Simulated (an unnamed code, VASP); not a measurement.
## Pt in VASP and in the unnamed code

File INCAR:

```
  PREC = Accurate
  ENCUT = 520
  EDIFF = 1E-7
  ISMEAR = 0
  SIGMA = 0.6
  LREAL = F
  LASPH = T
  NELM = 60
  ALGO = Normal
  ISIF = 2
  LWAVE = F
  LCHARG = F
  NBANDS = 11
```

File KPOINTS:

```
regular mesh
0
Gamma
  14 14 14
```

The input POSCAR:

```
Pt
1.0
    0.0000000000      1.9474302061      1.9474302061
    1.9474302061      0.0000000000      1.9474302061
    1.9474302061      1.9474302061      0.0000000000
Pt
1
Direct
    0.0000000000      0.0000000000      0.0000000000
```

Input for the unnamed code:

```yaml
crystal:
  lattice:
    - [0.0, 1.9474302061, 1.9474302061]
    - [1.9474302061, 0.0, 1.9474302061]
    - [1.9474302061, 1.9474302061, 0.0]
  atoms:
    - { symbol: Pt, position: [0.0, 0.0, 0.0] }
hamiltonian:
  xc: lda
  pseudopotentials:
    kind: paw
    paw:
      Pt: "pseudopotentials/Pt.paw"
basis:
  ecutwfc: 420
  fft_grid_basis: typed
kpoints:
  mp_grid: { grid: [14, 14, 14], shift: [0, 0, 0] }
magnetization:
  spin_polarized: false
scf:
  occupations: { method: gaussian, width: 0.6 }
  lower_state_search: "off"
output:
  stress: true
```

Alike in both runs: task single point; functional LDA; k mesh 14 × 14 × 14; occupations gaussian, width 0.6 eV; no spin polarisation.

|  | VASP | unnamed code |
| --- | --- | --- |
| version | VASP 6.6.1 | unnamed code |
| potentials or method | VASP PAW LDA potentials, release 64 (Pt), cutoff 520 eV | plane waves (420 eV) with PAW, scalar-relativistic |
| valence electrons in the cell | 10 | 18 |

```tsv
	VASP	unnamed code	unnamed code less VASP
pressure (GPa)	2.1	1.3	-0.76
```

LDA's correlation is that of Perdew and Zunger in VASP and of Perdew and Wang (1992) in the unnamed code. VASP's potentials hold 10 valence electrons a cell and the unnamed code's 18, so a difference there can come from the potentials and not from the codes.

Spin-orbit coupling is off throughout.

Time and hardware:

|  | VASP | unnamed code |
| --- | --- | --- |
| wall time | not given | 0.63 s |
| run on | 1 core | 2 threads |
| processor | Intel Xeon 8259CL | Arm Neoverse V2 |
| launch command | `mpirun -np 1 vasp_std > vasp.out` | `dft run input.yaml --threads 2 --pin off --max-ram 5120MiB --backend cpu --events-out ev --progress --plain --runs-dir out` |

Each run was timed once on a shared host, so it is rough. A run may also have computed things that aren't shown. The unnamed code was a development build.
